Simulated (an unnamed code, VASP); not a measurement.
## Two plane-wave programs on GaH

```
CELL_PARAMETERS angstrom
3.17642 0.00000 0.00000
-1.58821 2.75086 0.00000
0.00000 0.00000 5.33750
ATOMIC_POSITIONS crystal
Ga 0.33333 0.66667 0.25000
Ga 0.66667 0.33333 0.75000
H 0.00000 0.00000 0.00000
H 0.00000 0.00000 0.50000
```

Change from the starting cell: species swapped into the MnSb type (P6_3/mmc, No. 194).

Alike in both runs: functional PBE; k mesh 5 × 5 × 3; occupations gaussian, width 0.15 eV; no spin polarisation.

The unnamed code relaxed the structure, and its values are those at the end. VASP's run is a single point on that final structure, the one shown.

```csv
,VASP,unnamed code
version,VASP 6.6.1,unnamed code
potentials or method,"VASP PAW PBE potentials, release 64 (Ga_d, H)","scalar-relativistic, plane waves, PAW"
plane-wave cutoff (eV),500,420
valence electrons in the cell,28,28
```

|  | VASP | unnamed code | unnamed code less VASP |
| --- | --- | --- | --- |
| gap on the k mesh at the Fermi level (eV) | none | none | - |
| pressure (GPa) | 0.3 | 0.3 | +0.03 |

A gap of «none» marks a metal or a gap that the smearing closes. With one functional, cell and mesh, what is left measures potentials, basis and numerics.

The k mesh is coarse, so the values compare programs but aren't converged.

How long it took:

|  | unnamed code | VASP |
| --- | --- | --- |
| wall time | 4.9 s | not given |
| run on | 1 thread | 1 core |
| processor | Arm Neoverse V1 | Intel Xeon 8259CL |
| launch command | `dft run input.yaml --threads 1 --pin off --max-ram 2560MiB --backend cpu --events-out ev --progress --plain --runs-dir out` | `mpirun -np 1 vasp_std > vasp.out` |

Each time is that of a single run on a host shared with other jobs, which can slow it. The unnamed code's time covers its whole relaxation, of 6 steps. The unnamed code was a development build.
